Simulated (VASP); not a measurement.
# TiO2 (Pbca) in VASP: further runs, part 2 of 2

VASP 6.6.1. The steps go on from the part before.

## Step 4: Single point, PBE (z stretched by -2 %, then relaxed in part)

INCAR

```
ALGO = Normal ; EDIFF = 1E-7
ENCUT = 520 ; GGA = PE
ISIF = 2 ; ISMEAR = -1
LASPH = True ; LCHARG = False
LREAL = Auto ; LWAVE = False
NBANDS = 114 ; NELM = 80
PREC = Accurate ; SIGMA = 0.02
```

KPOINTS

```
k-points
0
Gamma
  5 3 5
```

POSCAR

```
TiO2
1.0
    5.1450000000      0.0000000000      0.0000000000
    0.0000000000      9.1850000000      0.0000000000
    0.0000000000      0.0000000000      5.3380600000
Ti O
8 16
Direct
    0.1388116193      0.1291147149      0.9040645431
    0.6388116193      0.3708852851      0.0959354569
    0.8611883807      0.6291147149      0.5959354569
    0.3611883807      0.8708852851      0.4040645431
    0.8611883807      0.8708852851      0.0959354569
    0.3611883807      0.6291147149      0.9040645431
    0.1388116193      0.3708852851      0.4040645431
    0.6388116193      0.1291147149      0.5959354569
    0.4634591459      0.2301442255      0.8908957318
    0.9634591459      0.2698557745      0.1091042682
    0.5365408541      0.7301442255      0.6091042682
    0.0365408541      0.7698557745      0.3908957318
    0.5365408541      0.7698557745      0.1091042682
    0.0365408541      0.7301442255      0.8908957318
    0.4634591459      0.2698557745      0.3908957318
    0.9634591459      0.2301442255      0.6091042682
    0.8170994785      0.0088341334      0.8473239283
    0.3170994785      0.4911658666      0.1526760717
    0.1829005215      0.5088341334      0.6526760717
    0.6829005215      0.9911658666      0.3473239283
    0.1829005215      0.9911658666      0.1526760717
    0.6829005215      0.5088341334      0.8473239283
    0.8170994785      0.4911658666      0.3473239283
    0.3170994785      0.0088341334      0.6526760717
```

Command:

```bash
cat potpaw_PBE.64/Ti_sv/POTCAR potpaw_PBE.64/O/POTCAR > POTCAR
mpirun -np 1 vasp_std > vasp.out
```

Wall time 20 min (1 thread of Intel Xeon (Emerald Rapids), shared host); peak memory 0.51 GiB.

The run converged. Its results:

- Free energy: -214.7070 eV
- Pressure: 10.0 GPa
- Largest force: 0.050 eV/Å
- Band gap on the k mesh: 2.34 eV

Forces in eV/Å, atoms in the order of the input:
```
Ti   0.014  0.034 -0.025
Ti   0.014 -0.034  0.025
Ti  -0.014  0.034  0.025
Ti  -0.014 -0.034 -0.025
Ti  -0.014 -0.034  0.025
Ti  -0.014  0.034 -0.025
Ti   0.014 -0.034 -0.025
Ti   0.014  0.034  0.025
O   -0.005 -0.012 -0.003
O   -0.005  0.012  0.003
O    0.005 -0.012  0.003
O    0.005  0.012 -0.003
O    0.005  0.012  0.003
O    0.005 -0.012 -0.003
O   -0.005  0.012 -0.003
O   -0.005 -0.012  0.003
O   -0.024  0.024 -0.037
O   -0.024 -0.024  0.037
O    0.024  0.024  0.037
O    0.024 -0.024 -0.037
O    0.024 -0.024  0.037
O    0.024  0.024 -0.037
O   -0.024 -0.024 -0.037
O   -0.024  0.024  0.037
```

Stress tensor (GPa, compression positive):
```
 8.23  0.00  0.00
 0.00  9.23  0.00
 0.00  0.00 12.46
```

Levels at points of the mesh, in eV from the valence-band top:
| k point | band 93 | band 94 | band 95 | band 96 | band 97 | band 98 | band 99 | band 100 |
| --- | --- | --- | --- | --- | --- | --- | --- | --- |
| (0.00, 0.00, 0.00) | -0.47 | -0.24 | -0.13 | 0.00 | 2.34 | 2.72 | 2.88 | 2.92 |

Caveat: the cell differs from its parent crystal (z stretched by -2 %, then relaxed in part); the cell stands under pressure. A k mesh can miss the band edges.

## Step 5: Single point, PBE (z stretched by +3 %, then relaxed in part)

INCAR

```
SYSTEM = TiO2
ALGO     = Normal         ! electronic algorithm
EDIFF    = 1E-6           ! SCF threshold, eV
ENCUT    = 520            ! plane-wave cutoff, eV
GGA      = PE             ! functional
ISIF     = 2              ! what is computed and relaxed
ISMEAR   = -1             ! smearing method
LASPH    = .True.         ! aspherical terms in the spheres
LCHARG   = .True.         ! write CHGCAR
LELF     = .True.         ! ELF
LREAL    = Auto         
LVHAR    = .True.       
LWAVE    = .False.        ! write WAVECAR
NBANDS   = 114            ! bands
NELM     = 80             ! most SCF steps
PREC     = Accurate       ! precision mode
SIGMA    = 0.02           ! smearing width, eV
```

KPOINTS

```
k-points
0
Gamma
  5 3 5
  0 0 0
```

POSCAR

```
TiO2
1.0
    5.1450000000      0.0000000000      0.0000000000
    0.0000000000      9.1850000000      0.0000000000
    0.0000000000      0.0000000000      5.6104100000
Ti O
8 16
Direct
    0.1371823708      0.1290523634      0.9100455363
    0.6371823708      0.3709476366      0.0899544637
    0.8628176292      0.6290523634      0.5899544637
    0.3628176292      0.8709476366      0.4100455363
    0.8628176292      0.8709476366      0.0899544637
    0.3628176292      0.6290523634      0.9100455363
    0.1371823708      0.3709476366      0.4100455363
    0.6371823708      0.1290523634      0.5899544637
    0.4642276834      0.2304040515      0.8913057234
    0.9642276834      0.2695959485      0.1086942766
    0.5357723166      0.7304040515      0.6086942766
    0.0357723166      0.7695959485      0.3913057234
    0.5357723166      0.7695959485      0.1086942766
    0.0357723166      0.7304040515      0.8913057234
    0.4642276834      0.2695959485      0.3913057234
    0.9642276834      0.2304040515      0.6086942766
    0.8157764811      0.0099384869      0.8533740438
    0.3157764811      0.4900615131      0.1466259562
    0.1842235189      0.5099384869      0.6466259562
    0.6842235189      0.9900615131      0.3533740438
    0.1842235189      0.9900615131      0.1466259562
    0.6842235189      0.5099384869      0.8533740438
    0.8157764811      0.4900615131      0.3533740438
    0.3157764811      0.0099384869      0.6466259562
```

Command:

```bash
cat potpaw_PBE.64/Ti_sv/POTCAR potpaw_PBE.64/O/POTCAR > POTCAR
mpirun -np 1 vasp_std > vasp.out
```

Run time: 19 min. Hardware: 1 thread of Intel Xeon 8481C, shared host; peak memory 0.52 GiB.

Results (log left out):

| Property | Result |
| --- | --- |
| Free energy | -215.0622 eV |
| Pressure | -0.3 GPa |
| Largest force | 0.057 eV/Å |
| Band gap on the k mesh | 2.42 eV |

Forces in eV/Å, atoms in the order of the input:
```
Ti   0.004  0.042 -0.037
Ti   0.004 -0.042  0.037
Ti  -0.004  0.042  0.037
Ti  -0.004 -0.042 -0.037
Ti  -0.004 -0.042  0.037
Ti  -0.004  0.042 -0.037
Ti   0.004 -0.042 -0.037
Ti   0.004  0.042  0.037
O    0.010 -0.015 -0.017
O    0.010  0.015  0.017
O   -0.010 -0.015  0.017
O   -0.010  0.015 -0.017
O   -0.010  0.015  0.017
O   -0.010 -0.015 -0.017
O    0.010  0.015 -0.017
O    0.010 -0.015  0.017
O   -0.032  0.023 -0.040
O   -0.032 -0.023  0.040
O    0.032  0.023  0.040
O    0.032 -0.023 -0.040
O    0.032 -0.023  0.040
O    0.032  0.023 -0.040
O   -0.032 -0.023 -0.040
O   -0.032  0.023  0.040
```

Stress tensor (GPa, compression positive):
```
 0.79  0.00  0.00
 0.00  1.18  0.00
 0.00  0.00 -2.75
```

Levels at points of the mesh, in eV from the valence-band top:
```csv
k point,band 94,band 95,band 96,band 97,band 98,band 99
"(0.00, 0.00, 0.00)",-0.23,-0.20,0.00,2.42,2.72,2.86
```

Caveat: the cell differs from its parent crystal (z stretched by +3 %, then relaxed in part). A k mesh can miss the band edges.

## Step 6: Overview

```tsv
cell	gap on the mesh (eV)	pressure (GPa)	largest force (eV/Å)
a = 5.145, b = 9.185, c = 5.393 Å, 24 atoms, z stretched by -1 %, then relaxed in part	2.34	7.6	0.05
a = 5.145, b = 9.185, c = 5.501 Å, 24 atoms, z stretched by +1 %, then relaxed in part	2.36	3.3	0.05
a = 5.145, b = 9.185, c = 5.338 Å, 24 atoms, z stretched by -2 %, then relaxed in part	2.34	10.0	0.05
a = 5.145, b = 9.185, c = 5.610 Å, 24 atoms, z stretched by +3 %, then relaxed in part	2.42	-0.3	0.06
```

Alike in all rows: task single point; level PBE; potentials or basis VASP PAW PBE potentials, release 64 (Ti_sv, O); no spin polarisation; k mesh 5 × 3 × 5; cutoff (eV) 520; smearing fermi-dirac 0.02 eV.

Caveats: the cell stands under pressure (at least some runs).

Total energies depend on the potentials used, so only differences within one code and one set of settings carry meaning.
